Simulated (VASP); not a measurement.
# WS2 in VASP: further runs

Runs on WS2. Level: PBE+D3(BJ). Tasks: single point.

Program: VASP 6.6.1. These are calculated values, not measurements. Logs are shortened: lines on timing, memory, paths and dates and some standing lists are left out, and cuts for length are marked.

**1. The cell of the first run**

The cell holds a slab with vacuum, 3 atoms: a = 3.169 Å, b = 3.169 Å, c = 23.871 Å, α = 90.00°, β = 90.00°, γ = 120.00°.

**2. Single point, PBE+D3(BJ)**

File INCAR:

```
SYSTEM = WS2
ALGO     = Normal         ! electronic algorithm
DIPOL    = 0.5 0.5 0.255
EDIFF    = 1E-6           ! SCF threshold, eV
ENCUT    = 400            ! plane-wave cutoff, eV
GGA      = PE             ! functional
GGA_COMPAT= .False.      
IDIPOL   = 3            
ISIF     = 2              ! what is computed and relaxed
ISMEAR   = 0              ! smearing method
IVDW     = 12             ! dispersion correction
LASPH    = .True.         ! aspherical terms in the spheres
LCHARG   = .True.         ! write CHGCAR
LDIPOL   = .True.       
LELF     = .True.         ! ELF
LREAL    = .False.        ! projectors in reciprocal space
LVACPOTAV= .True.       
LVHAR    = .True.       
LWAVE    = .False.        ! write WAVECAR
NBANDS   = 20             ! bands
NELM     = 120            ! most SCF steps
NELMDL   = -8           
PREC     = Accurate       ! precision mode
SIGMA    = 0.1            ! smearing width, eV
```

File KPOINTS:

```
k-points
0
Gamma
  12 12 1
  0 0 0
```

File POSCAR:

```
WS2
1.0
    3.1686761007      0.0000000000      0.0000000000
   -1.5843380504      2.7441539995      0.0000000000
    0.0000000000      0.0000000000     23.8714680789
W S
1 2
Direct
    0.0000000000      0.0000000000      0.2552363767
    0.3333333333      0.6666666667      0.3219631911
    0.6666666667      0.3333333333      0.1885095623
```

Potentials or basis: VASP PAW PBE potentials, release 64 (W_sv, S).

Started as:

```sh
$ cat potpaw_PBE.64/W_sv/POTCAR potpaw_PBE.64/S/POTCAR > POTCAR
$ mpirun -np 1 vasp_std > vasp.out
```

OUTCAR:

```text
SYSTEM = WS2
   EDIFF = 1E-6
   ENCUT = 400
   GGA = PE
   ISIF = 2
   ISMEAR = 0
   IVDW = 12
   LASPH = .True.
   LREAL = .False.
   NELM = 120
   NELMDL = -8
   PREC = Accurate
 IVDW          = 12

 ion  position               nearest neighbor table
   1  0.000  0.000  0.255-   2 2.43   3 2.43   2 2.43   3 2.43   3 2.43   2 2.43
   2  0.333  0.667  0.322-   1 2.43   1 2.43   1 2.43
   3  0.667  0.333  0.189-   1 2.43   1 2.43   1 2.43

  LATTYP: Found a hexagonal cell.
 ALAT       =     3.1686761007
 C/A-ratio  =     7.5335778477

  Lattice vectors:

 A1 = (   3.1686761007,   0.0000000000,   0.0000000000)
 A2 = (  -1.5843380504,   2.7441539995,   0.0000000000)
 A3 = (   0.0000000000,   0.0000000000,  23.8714680789)

Analysis of symmetry for initial positions (statically):
=====================================================================
 Subroutine PRICEL returns:
 Original cell was already a primitive cell.

 Routine SETGRP: Setting up the symmetry group for a
 hexagonal supercell.

 Subroutine GETGRP returns: Found 12 space group operations
 (whereof  6 operations were pure point group operations)
 out of a pool of 24 trial point group operations.

The static configuration has the point symmetry C_3v.
 The point group associated with its full space group is D_3d.

Analysis of symmetry for dynamics (positions and initial velocities):
=====================================================================
 Subroutine PRICEL returns:
 Original cell was already a primitive cell.

 Routine SETGRP: Setting up the symmetry group for a
 hexagonal supercell.

 Subroutine GETGRP returns: Found 12 space group operations
 (whereof  6 operations were pure point group operations)
 out of a pool of 24 trial point group operations.

The dynamic configuration has the point symmetry C_3v.
 The point group associated with its full space group is D_3d.

 Subroutine INISYM returns: Found 12 space group operations
 (whereof  6 operations are pure point group operations),
 and found     1 'primitive' translations

----------------------------------------------------------------------------------------

                                     Primitive cell

  volume of cell :     207.5704

  direct lattice vectors                    reciprocal lattice vectors
     3.168676101  0.000000000  0.000000000     0.315589214  0.182205518  0.000000000
    -1.584338050  2.744153999  0.000000000     0.000000000  0.364411035  0.000000000
     0.000000000  0.000000000 23.871468079     0.000000000  0.000000000  0.041891014

  length of vectors
     3.168676101  3.168676101 23.871468079     0.364411035  0.364411035  0.041891014

  position of ions in fractional coordinates (direct lattice)
     0.000000000  0.000000000  0.255236377
     0.333333333  0.666666667  0.321963191
     0.666666667  0.333333333  0.188509562

  ion indices of the primitive-cell ions
   primitive index   ion index
                 1           1
                 2           2
                 3           3

----------------------------------------------------------------------------------------

 KPOINTS: k-points

Automatic generation of k-mesh.
 Grid dimensions read from file:
 generate k-points for:   12   12    1

 Generating k-lattice:

  Cartesian coordinates                     Fractional coordinates (reciprocal lattice)
     0.026299101  0.015183793  0.000000000     0.083333333 -0.000000000  0.000000000
     0.000000000  0.030367586  0.000000000     0.000000000  0.083333333  0.000000000
     0.000000000  0.000000000  0.041891014     0.000000000  0.000000000  1.000000000

  Length of vectors
     0.030367586  0.030367586  0.041891014

  Shift w.r.t. Gamma in fractional coordinates (k-lattice)
     0.000000000  0.000000000  0.000000000

 Subroutine IBZKPT returns following result:
 ===========================================

 Found     19 irreducible k-points:

 Following reciprocal coordinates:
            Coordinates               Weight
  0.000000  0.000000  0.000000      1.000000
  0.083333 -0.000000  0.000000      6.000000
  0.166667 -0.000000  0.000000      6.000000
  0.250000 -0.000000  0.000000      6.000000
  0.333333 -0.000000  0.000000      6.000000
  0.416667 -0.000000  0.000000      6.000000
[... 11 lines left out ...]
  0.333333  0.250000  0.000000     12.000000
  0.333333  0.333333  0.000000      2.000000
   k-points           NKPTS =     19   k-points in BZ     NKDIM =     19   number of bands    NBANDS=     20
   number of dos      NEDOS =    301   number of ions     NIONS =      3
   total plane-waves  NPLWV =  92160
   dimension x,y,z NGX =    24 NGY =   24 NGZ =  160
   dimension x,y,z NGXF=    48 NGYF=   48 NGZF=  320
   ions per type =               1   2
   NGX,Y,Z   is equivalent  to a cutoff of  12.59, 12.59, 11.14 a.u.
   NGXF,Y,Z  is equivalent  to a cutoff of  25.18, 25.18, 22.29 a.u.
 SYSTEM =  WS2
   PREC   = accura    normal or accurate (medium, high low for compatibility)
   ISTART =      0    job   : 0-new  1-cont  2-samecut
   ICHARG =      2    charge: 1-file 2-atom 10-const
   ISPIN  =      1    spin polarized calculation?
   LNONCOLLINEAR =      F non collinear calculations
   LSORBIT =      F    spin-orbit coupling
   LASPH  =      T    aspherical Exc in radial PAW
   ENCUT  =  400.0 eV  29.40 Ry    5.42 a.u.   5.17  5.17 38.93*2*pi/ulx,y,z
   NELM   =    120;   NELMIN=  2; NELMDL= -8     # of ELM steps
   EDIFF  = 0.1E-05   stopping-criterion for ELM
   LREAL  =      F    real-space projection
   EDIFFG = 0.1E-04   stopping-criterion for IOM
   NSW    =      0    number of steps for IOM
   IBRION =     -1    ionic relax: 0-MD 1-quasi-New 2-CG
   NFREE  =      0    steps in history (QN), initial steepest desc. (CG)
   ISIF   =      2    stress and relaxation
   ISYM   =      2    0-nonsym 1-usesym 2-fastsym
   POTIM  = 0.5000    time-step for ionic-motion
   TEBEG  =    0.0;   TEEND  =   0.0 temperature during run
   PSTRESS=    0.0 pullay stress
   NELECT =      26.0000    total number of electrons
   NUPDOWN=      -1.0000    fix difference up-down
   EMIN   =  10.00;   EMAX   =-10.00  energy-range for DOS
   EFERMI =   0.00;   METHOD = LEGACY
   ISMEAR =     0;   SIGMA  =   0.10  broadening in eV -4-tet -1-fermi 0-gaus
   EFERMI_NEDOS =   21; number of points for ismear=-14 and -15
   IALGO  =     38    algorithm
   IMIX   =      4    mixing-type and parameters
     AMIX     =   0.40;   BMIX     =  1.00
     AMIX_MAG =   1.60;   BMIX_MAG =  1.00
  volume/ion in A,a.u.               =      69.19       466.92
  Fermi-wavevector in a.u.,A,eV,Ry     =   0.819114  1.547900  9.128789  0.670947
  Thomas-Fermi vector in A             =   1.929861
   LORBIT       =      0    0 simple, 1 ext, 2 COOP (PROOUT), +10 PAW based schemes
   GGA     = PE    functional components
   LHFCALC =     F    Hartree Fock is set to
   AEXX    =    0.0000 exact exchange contribution
   IVDW    =    12    specifies the selected vdW correction
   LEPSILON=     F    determine dielectric tensor
   LRPA    =     F    only Hartree local field effects (RPA)
 non-spin polarized calculation
 Gauss-broadening in eV      SIGMA  =   0.10
  energy-cutoff  :      400.00
  volume of cell :      207.57
 maximum number of plane-waves:      3797
 NGX is ok and might be reduce to    24
   NGX = 11   NGY = 11   NGZ = 77

 dipolmoment           0.000000      0.000000     -0.000046 electrons x Angstroem

 number of electron      25.9999999 magnetization

 dipolmoment           0.000000      0.000000      0.000002 electrons x Angstroem

 Free energy of the ion-electron system (eV)
  ---------------------------------------------------
  ext. energy  EPLUGINS =         0.00000000
  ---------------------------------------------------
  free energy    TOTEN  =       -22.76958493 eV

  energy without entropy =      -22.75911225  energy(sigma->0) =      -22.76434859

 E-fermi :  -1.6229     XC(G=0):  -3.2862

 val. band max:       -1.6352664462   @ k =   0.0833  -0.0000   0.0000
 cond. band min:      -1.6072223356   @ k =   0.1667   0.1667   0.0000
 fundamental gap:      0.0280441106
 Fermi energy:        -1.6228638113

 k-point     1 :       0.0000    0.0000    0.0000
  band No.  band energies     occupation
      1     -76.5897      2.00000
      2     -40.7297      2.00000
      3     -40.7163      2.00000
      4     -40.7163      2.00000
      5     -17.1664      2.00000
      6     -15.6921      2.00000
[... 12 lines left out ...]
     19       2.7682      0.00000
     20       3.3722      0.00000

 k-point     2 :       0.0833   -0.0000    0.0000
  band No.  band energies     occupation
      1     -76.5885      2.00000
      2     -40.7399      2.00000
      3     -40.7255      2.00000
      4     -40.7218      2.00000
      5     -17.0443      2.00000
      6     -15.6567      2.00000
[... 12 lines left out ...]
     19       2.9389      0.00000
     20       3.5269      0.00000

 k-point     3 :       0.1667   -0.0000    0.0000
  band No.  band energies     occupation
      1     -76.5852      2.00000
      2     -40.8038      2.00000
      3     -40.7368      2.00000
      4     -40.7139      2.00000
      5     -16.6957      2.00000
      6     -15.5561      2.00000
[... 12 lines left out ...]
     19       3.4125      0.00000
     20       3.9573      0.00000

 k-point     4 :       0.2500   -0.0000    0.0000
  band No.  band energies     occupation
      1     -76.5808      2.00000
      2     -40.8900      2.00000
      3     -40.7572      2.00000
      4     -40.6980      2.00000
      5     -16.1803      2.00000
      6     -15.3997      2.00000
[... 314 lines left out ...]
 k-point    18 :       0.3333    0.2500    0.0000
  band No.  band energies     occupation
      1     -76.5702      2.00000
      2     -40.9975      2.00000
      3     -40.8996      2.00000
      4     -40.6604      2.00000
      5     -14.9006      2.00000
      6     -14.6441      2.00000
[... 12 lines left out ...]
     19       5.5763      0.00000
     20       6.4130      0.00000

 k-point    19 :       0.3333    0.3333    0.0000
  band No.  band energies     occupation
      1     -76.5696      2.00000
      2     -40.9557      2.00000
      3     -40.9557      2.00000
      4     -40.6583      2.00000
      5     -14.7072      2.00000
      6     -14.7072      2.00000
[... 12 lines left out ...]
     19       6.7475      0.00000
     20       6.8292      0.00000

------------------------ aborting loop because EDIFF is reached ----------------------------------------

 Edisp (eV)   -0.92353

 E8    (eV) :    -0.4159

  FORCE on cell =-STRESS in cart. coord.  units (eV):
  Direction    XX          YY          ZZ          XY          YZ          ZX
  --------------------------------------------------------------------------------------
  -------------------------------------------------------------------------------------
  Total      -0.11177    -0.11177     0.08716     0.00000    -0.00000     0.00000
  in kB      -0.86275    -0.86275     0.67276     0.00000    -0.00000     0.00000
  external pressure =       -0.35 kB  Pullay stress =        0.00 kB

 VOLUME and BASIS-vectors are now :
 -----------------------------------------------------------------------------
  energy-cutoff  :      400.00
  volume of cell :      207.57
      direct lattice vectors                 reciprocal lattice vectors
     3.168676101  0.000000000  0.000000000     0.315589214  0.182205518  0.000000000
    -1.584338050  2.744153999  0.000000000     0.000000000  0.364411035  0.000000000
     0.000000000  0.000000000 23.871468079     0.000000000  0.000000000  0.041891014

 POSITION                                       TOTAL-FORCE (eV/Angst)
 -----------------------------------------------------------------------------------
      0.00000      0.00000      6.09287         0.000000      0.000000     -0.000000
     -0.00000      1.82944      7.68573        -0.000000      0.000000      0.036203
      1.58434      0.91472      4.50000         0.000000      0.000000     -0.036203
 -----------------------------------------------------------------------------------
    total drift:                                0.000000     -0.000000     -0.000031

  FREE ENERGIE OF THE ION-ELECTRON SYSTEM (eV)
  ---------------------------------------------------
  free  energy   TOTEN  =       -23.6931136143 eV

  energy  without entropy=      -23.6826409335  energy(sigma->0) =      -23.68787727

 vacuum level on the upper side and lower side of the slab         3.227         3.227
```

Run time: 3.3 min. Hardware: 1 thread of AMD EPYC 7R43 (Zen 3), shared host; peak memory 0.26 GiB.

Results:

```yaml
Free_energy: -23.6931 eV
Largest_force: 0.036 eV/Å
Band_gap_on_the_k_mesh: zero (band 13 reaches -1.00 eV, above the bottom of band 14 at -2.06 eV)
Dispersion_energy_per_atom: -0.308 eV
```

Forces on the atoms (eV/Å):
```
W    0.000  0.000  0.000
S    0.000  0.000  0.036
S    0.000  0.000 -0.036
```

Caveat: spin-orbit coupling is left out, which moves the levels of the heavy elements.

**3. Single point, PBE+D3(BJ)**

File INCAR:

```
PREC     = Accurate       # precision mode
ENCUT    = 400            # plane-wave cutoff, eV
EDIFF    = 1E-6           # SCF threshold, eV
ISMEAR   = 0              # smearing method
SIGMA    = 0.1            # smearing width, eV
LREAL    = F              # projectors in reciprocal space
LASPH    = T              # aspherical terms in the spheres
NELM     = 120            # most SCF steps
ALGO     = Normal         # electronic algorithm
ISIF     = 2              # what is computed and relaxed
LWAVE    = F              # write WAVECAR
LCHARG   = F              # write CHGCAR
LDIPOL   = T            
IDIPOL   = 3            
DIPOL    = 0.5 0.5 0.255
GGA      = PE             # functional
IVDW     = 12             # dispersion correction
NBANDS   = 20             # bands
GGA_COMPAT= F            
NELMDL   = -8
```

File KPOINTS:

```
Automatic mesh
0
Gamma
  12 12 1
```

File POSCAR:

```
WS2
1.0
    3.1686762431      0.0000000000      0.0000000000
   -1.5843381216      2.7441541229      0.0000000000
    0.0000000000      0.0000000000     23.8714677022
W S
1 2
Direct
    0.0000000000      0.0000000000      0.2552363768
    0.3333333333      0.6666666667      0.3219631883
    0.6666666667      0.3333333333      0.1885095653
```

Potentials or basis: VASP PAW PBE potentials, release 64 (W_sv, S).

Started as:

```sh
$ cat potpaw_PBE.64/W_sv/POTCAR potpaw_PBE.64/S/POTCAR > POTCAR
$ mpirun -np 1 vasp_std > vasp.out
```

Run time: 2.6 min. Hardware: 1 thread of Intel Xeon 8259CL, shared host; peak memory 0.31 GiB.

The run converged. Its results:

```yaml
Free_energy: -23.6931 eV
Largest_force: 0.036 eV/Å
Band_gap_on_the_k_mesh: zero (band 13 reaches -1.00 eV, above the bottom of band 14 at -2.06 eV)
Dispersion_energy_per_atom: -0.308 eV
```

Forces in eV/Å, atoms in the order of the input:
```
W    0.000  0.000  0.000
S    0.000  0.000  0.036
S    0.000  0.000 -0.036
```

Levels at points of the mesh, in eV from the Fermi level:
```
           k point  band 11  band 12  band 13  band 14  band 15  band 16
(0.00, 0.00, 0.00)    -1.03    -0.76    -0.76    -0.44    -0.44     3.43
(0.50, 0.00, 0.00)    -3.24    -2.31    -1.88     1.78     2.40     3.81
```

Caveat: spin-orbit coupling is left out, which moves the levels of the heavy elements.
